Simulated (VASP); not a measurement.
# CSO in VASP: further runs, part 2 of 2

VASP 6.6.1. The steps go on from the part before.

## 3. Single point, PBE+D3(BJ)

INCAR

```
  ALGO = Normal
  EDIFF = 1E-6
  ENCUT = 1000
  GGA = PE
  GGA_COMPAT = False
  ISIF = 2
  ISMEAR = -1
  IVDW = 12
  LASPH = True
  LCHARG = False
  LREAL = Auto
  LWAVE = False
  NBANDS = 63
  NELM = 120
  PREC = Accurate
  SIGMA = 0.02
```

KPOINTS

```
k-points
0
Gamma
  1 1 1
```

POSCAR

```
CSO
1.0
    7.3582260000      0.0000000000      0.0000000000
    0.0000000000      7.3582260000      0.0000000000
    0.0000000000      0.0000000000      7.3582260000
O C S
6 6 6
Direct
    0.4640724736      0.1757149510      0.0278868798
    1.0917133965      0.3930200113      0.8183137070
    0.3709458624      0.6544252599      0.5007885676
    1.0376578512      0.6693784391      0.1281093609
    0.7555303745      0.0406305177      0.4129498962
    0.4190090565      0.0153105401      0.6328698561
    0.4751687624      0.0179694418      0.0456157895
    1.0484038394      0.2512038672      0.8757989341
    0.4634806254      0.5678348361      0.5967273955
    0.9193895456      0.5711440878      0.1683567702
    0.8417018782     -0.0715980285      0.4854993279
    0.3350438127      0.1033573953      0.5310244540
    0.4889664880     -0.1925025498      0.0702958201
    0.9896985264      0.0624608524      0.9532251322
    0.5863088692      0.4512302229      0.7250615923
    0.7636025110      0.4369965416      0.2224764115
    0.9573667837     -0.2217847615      0.5810371889
    0.2218896434      0.2215733756      0.3951531163
```

Potentials or basis: VASP PAW PBE potentials, release 64 (O_h, C_h, S).

The run is started by

```bash
$ cat potpaw_PBE.64/O_h/POTCAR potpaw_PBE.64/C_h/POTCAR potpaw_PBE.64/S/POTCAR > POTCAR
$ mpirun -np 1 vasp_gam > vasp.out
```

OUTCAR:

```text
EDIFF = 1E-6
   ENCUT = 1000
   GGA = PE
   ISIF = 2
   ISMEAR = -1
   IVDW = 12
   LASPH = True
   LREAL = Auto
   NELM = 120
   PREC = Accurate
 IVDW          = 12

 ion  position               nearest neighbor table
   1  0.464  0.176  0.028-   7 1.17
   2  0.092  0.393  0.818-   8 1.17
   3  0.371  0.654  0.501-   9 1.17
   4  0.038  0.669  0.128-  10 1.17
   5  0.756  0.041  0.413-  11 1.17
   6  0.419  0.015  0.633-  12 1.17
   7  0.475  0.018  0.046-   1 1.17  13 1.56
   8  0.048  0.251  0.876-   2 1.17  14 1.56
   9  0.463  0.568  0.597-   3 1.17  15 1.56
  10  0.919  0.571  0.168-   4 1.17  16 1.56
  11  0.842  0.928  0.485-   5 1.17  17 1.56
  12  0.335  0.103  0.531-   6 1.17  18 1.57
  13  0.489  0.807  0.070-   7 1.56
  14  0.990  0.062  0.953-   8 1.56
  15  0.586  0.451  0.725-   9 1.56
  16  0.764  0.437  0.222-  10 1.56
  17  0.957  0.778  0.581-  11 1.56
  18  0.222  0.222  0.395-  12 1.57

  LATTYP: Found a simple cubic cell.
 ALAT       =     7.3582260000

  Lattice vectors:

 A1 = (   7.3582260000,   0.0000000000,   0.0000000000)
 A2 = (   0.0000000000,   7.3582260000,   0.0000000000)
 A3 = (   0.0000000000,   0.0000000000,   7.3582260000)

Analysis of symmetry for initial positions (statically):
=====================================================================
 Subroutine PRICEL returns:
 Original cell was already a primitive cell.

 Routine SETGRP: Setting up the symmetry group for a
 simple cubic supercell.

 Subroutine GETGRP returns: Found  1 space group operations
 (whereof  1 operations were pure point group operations)
 out of a pool of 48 trial point group operations.

The static configuration has the point symmetry C_1 .

Analysis of symmetry for dynamics (positions and initial velocities):
=====================================================================
 Subroutine PRICEL returns:
 Original cell was already a primitive cell.

 Routine SETGRP: Setting up the symmetry group for a
 simple cubic supercell.

 Subroutine GETGRP returns: Found  1 space group operations
 (whereof  1 operations were pure point group operations)
 out of a pool of 48 trial point group operations.

The dynamic configuration has the point symmetry C_1 .

 Subroutine INISYM returns: Found  1 space group operations
 (whereof  1 operations are pure point group operations),
 and found     1 'primitive' translations

----------------------------------------------------------------------------------------

                                     Primitive cell

  volume of cell :     398.4000

  direct lattice vectors                    reciprocal lattice vectors
     7.358226000  0.000000000  0.000000000     0.135902322  0.000000000  0.000000000
     0.000000000  7.358226000  0.000000000     0.000000000  0.135902322  0.000000000
     0.000000000  0.000000000  7.358226000     0.000000000  0.000000000  0.135902322

  length of vectors
     7.358226000  7.358226000  7.358226000     0.135902322  0.135902322  0.135902322

  position of ions in fractional coordinates (direct lattice)
     0.464072474  0.175714951  0.027886880
     0.091713396  0.393020011  0.818313707
     0.370945862  0.654425260  0.500788568
     0.037657851  0.669378439  0.128109361
     0.755530374  0.040630518  0.412949896
     0.419009057  0.015310540  0.632869856
[... 10 lines left out ...]
     0.957366784  0.778215239  0.581037189
     0.221889643  0.221573376  0.395153116

  ion indices of the primitive-cell ions
   primitive index   ion index
                 1           1
                 2           2
                 3           3
                 4           4
                 5           5
                 6           6
[... 10 lines left out ...]
                17          17
                18          18

----------------------------------------------------------------------------------------

 KPOINTS: k-points

Automatic generation of k-mesh.
 Grid dimensions read from file:
 generate k-points for:    1    1    1

 Generating k-lattice:

  Cartesian coordinates                     Fractional coordinates (reciprocal lattice)
     0.135902322  0.000000000  0.000000000     1.000000000  0.000000000  0.000000000
     0.000000000  0.135902322  0.000000000     0.000000000  1.000000000  0.000000000
     0.000000000  0.000000000  0.135902322     0.000000000  0.000000000  1.000000000

  Length of vectors
     0.135902322  0.135902322  0.135902322

  Shift w.r.t. Gamma in fractional coordinates (k-lattice)
     0.000000000  0.000000000  0.000000000

 Subroutine IBZKPT returns following result:
 ===========================================

 Found      1 irreducible k-points:

 Following reciprocal coordinates:
            Coordinates               Weight
  0.000000  0.000000  0.000000      1.000000
   k-points           NKPTS =      1   k-points in BZ     NKDIM =      1   number of bands    NBANDS=     63
   number of dos      NEDOS =    301   number of ions     NIONS =     18
   total plane-waves  NPLWV = 512000
   dimension x,y,z NGX =    80 NGY =   80 NGZ =   80
   dimension x,y,z NGXF=   160 NGYF=  160 NGZF=  160
   ions per type =               6   6   6
   NGX,Y,Z   is equivalent  to a cutoff of  18.07, 18.07, 18.07 a.u.
   NGXF,Y,Z  is equivalent  to a cutoff of  36.15, 36.15, 36.15 a.u.
 SYSTEM =  unknown system
   PREC   = accura    normal or accurate (medium, high low for compatibility)
   ISTART =      0    job   : 0-new  1-cont  2-samecut
   ICHARG =      2    charge: 1-file 2-atom 10-const
   ISPIN  =      1    spin polarized calculation?
   LNONCOLLINEAR =      F non collinear calculations
   LSORBIT =      F    spin-orbit coupling
   LASPH  =      T    aspherical Exc in radial PAW
   ENCUT  = 1000.0 eV  73.50 Ry    8.57 a.u.  18.97 18.97 18.97*2*pi/ulx,y,z
   NELM   =    120;   NELMIN=  2; NELMDL= -5     # of ELM steps
   EDIFF  = 0.1E-05   stopping-criterion for ELM
   LREAL  =      T    real-space projection
   EDIFFG = 0.1E-04   stopping-criterion for IOM
   NSW    =      0    number of steps for IOM
   IBRION =     -1    ionic relax: 0-MD 1-quasi-New 2-CG
   NFREE  =      0    steps in history (QN), initial steepest desc. (CG)
   ISIF   =      2    stress and relaxation
   ISYM   =      2    0-nonsym 1-usesym 2-fastsym
   POTIM  = 0.5000    time-step for ionic-motion
   TEBEG  =    0.0;   TEEND  =   0.0 temperature during run
   PSTRESS=    0.0 pullay stress
   NELECT =      96.0000    total number of electrons
   NUPDOWN=      -1.0000    fix difference up-down
   EMIN   =  10.00;   EMAX   =-10.00  energy-range for DOS
   EFERMI =   0.00;   METHOD = LEGACY
   ISMEAR =    -1;   SIGMA  =   0.02  broadening in eV -4-tet -1-fermi 0-gaus
   EFERMI_NEDOS =   21; number of points for ismear=-14 and -15
   IALGO  =     38    algorithm
   IMIX   =      4    mixing-type and parameters
     AMIX     =   0.40;   BMIX     =  1.00
     AMIX_MAG =   1.60;   BMIX_MAG =  1.00
  volume/ion in A,a.u.               =      22.13       149.36
  Fermi-wavevector in a.u.,A,eV,Ry     =   1.018729  1.925119 14.120253  1.037809
  Thomas-Fermi vector in A             =   2.152203
   LORBIT       =      0    0 simple, 1 ext, 2 COOP (PROOUT), +10 PAW based schemes
   GGA     = PE    functional components
   LHFCALC =     F    Hartree Fock is set to
   AEXX    =    0.0000 exact exchange contribution
   IVDW    =    12    specifies the selected vdW correction
   LEPSILON=     F    determine dielectric tensor
   LRPA    =     F    only Hartree local field effects (RPA)
 non-spin polarized calculation
  energy-cutoff  :     1000.00
  volume of cell :      398.40
 maximum number of plane-waves:     14213
 NGX is ok and might be reduce to    80
   NGX = 37   NGY = 37   NGZ = 37

 number of electron      95.9999999 magnetization

 Free energy of the ion-electron system (eV)
  ---------------------------------------------------
  ext. energy  EPLUGINS =         0.00000000
  ---------------------------------------------------
  free energy    TOTEN  =      -119.52545793 eV

  energy without entropy =     -119.52545793  energy(sigma->0) =     -119.52545793

 E-fermi :  -0.8056     XC(G=0):  -7.2701

 val. band max:       -1.3229128296   @ k =   0.0000   0.0000   0.0000
 cond. band min:       3.2119021768   @ k =   0.0000   0.0000   0.0000
 fundamental gap:      4.5348150065
 Fermi energy:        -0.8055589436

 k-point     1 :       0.0000    0.0000    0.0000
  band No.  band energies     occupation
      1     -23.0354      2.00000
      2     -23.0000      2.00000
      3     -22.9707      2.00000
      4     -22.9040      2.00000
      5     -22.8450      2.00000
      6     -22.8297      2.00000
[... 52 lines left out ...]
     59       3.8621      0.00000
     60       4.0611      0.00000
 [bands above 60 left out]

------------------------ aborting loop because EDIFF is reached ----------------------------------------

 Edisp (eV)   -1.86835

 E8    (eV) :    -0.5789

  FORCE on cell =-STRESS in cart. coord.  units (eV):
  Direction    XX          YY          ZZ          XY          YZ          ZX
  --------------------------------------------------------------------------------------
  -------------------------------------------------------------------------------------
  Total      -0.21276     0.01788     0.98234     0.30930     1.39194    -0.71304
  in kB      -0.85560     0.07191     3.95050     1.24386     5.59774    -2.86751
  external pressure =        1.06 kB  Pullay stress =        0.00 kB

 VOLUME and BASIS-vectors are now :
 -----------------------------------------------------------------------------
  energy-cutoff  :     1000.00
  volume of cell :      398.40
      direct lattice vectors                 reciprocal lattice vectors
     7.358226000  0.000000000  0.000000000     0.135902322  0.000000000  0.000000000
     0.000000000  7.358226000  0.000000000     0.000000000  0.135902322  0.000000000
     0.000000000  0.000000000  7.358226000     0.000000000  0.000000000  0.135902322

 POSITION                                       TOTAL-FORCE (eV/Angst)
 -----------------------------------------------------------------------------------
      3.41475      1.29295      0.20520         0.015943     -0.132426      0.025477
      0.67485      2.89193      6.02134        -0.004992      0.000681      0.012988
      2.72950      4.81541      3.68492         0.093885     -0.073761      0.073659
      0.27709      4.92544      0.94266        -0.074921     -0.054741      0.049735
      5.55936      0.29897      3.03858         0.035755     -0.013635      0.026182
      3.08316      0.11266      4.65680        -0.016580     -0.000283     -0.048120
[... 10 lines left out ...]
      7.04452      5.72628      4.27540        -0.201349      0.212013     -0.165706
      1.63271      1.63039      2.90763         0.170802     -0.196612      0.203599
 -----------------------------------------------------------------------------------
    total drift:                               -0.016527      0.007370     -0.002481

  FREE ENERGIE OF THE ION-ELECTRON SYSTEM (eV)
  ---------------------------------------------------
  free  energy   TOTEN  =      -121.3938104089 eV

  energy  without entropy=     -121.3938104089  energy(sigma->0) =     -121.39381041
```

Run time: 85 s. Hardware: 1 thread of Intel Xeon 6975P-C (Granite Rapids), shared host; peak memory 0.88 GiB.

Results:

```yaml
Free_energy: -121.3938 eV
Pressure: 0.1 GPa
Largest_force: 0.385 eV/Å
Dispersion_energy_per_atom: -0.104 eV
```

Forces in eV/Å, atoms in the order of the input:
```
O    0.016 -0.132  0.025
O   -0.005  0.001  0.013
O    0.094 -0.074  0.074
O   -0.075 -0.055  0.050
O    0.036 -0.014  0.026
O   -0.017  0.000 -0.048
C    0.036 -0.237  0.021
C   -0.099 -0.277  0.103
C    0.129 -0.145  0.127
C   -0.161 -0.157  0.063
C    0.153 -0.227  0.121
C   -0.167  0.180 -0.158
S   -0.036  0.378 -0.043
S    0.104  0.317 -0.089
S   -0.235  0.207 -0.224
S    0.257  0.219 -0.098
S   -0.201  0.212 -0.166
S    0.171 -0.197  0.204
```

Levels at points of the mesh, in eV from the Fermi level:
```
           k point  band 44  band 45  band 46  band 47  band 48  band 49  band 50  band 51  band 52  band 53
(0.00, 0.00, 0.00)    -0.98    -0.93    -0.84    -0.64    -0.52     4.02     4.07     4.11     4.19     4.24
```

Caveat: the k points lie up to 0.85 Å⁻¹ apart, too coarse for converged energies, forces and pressures.
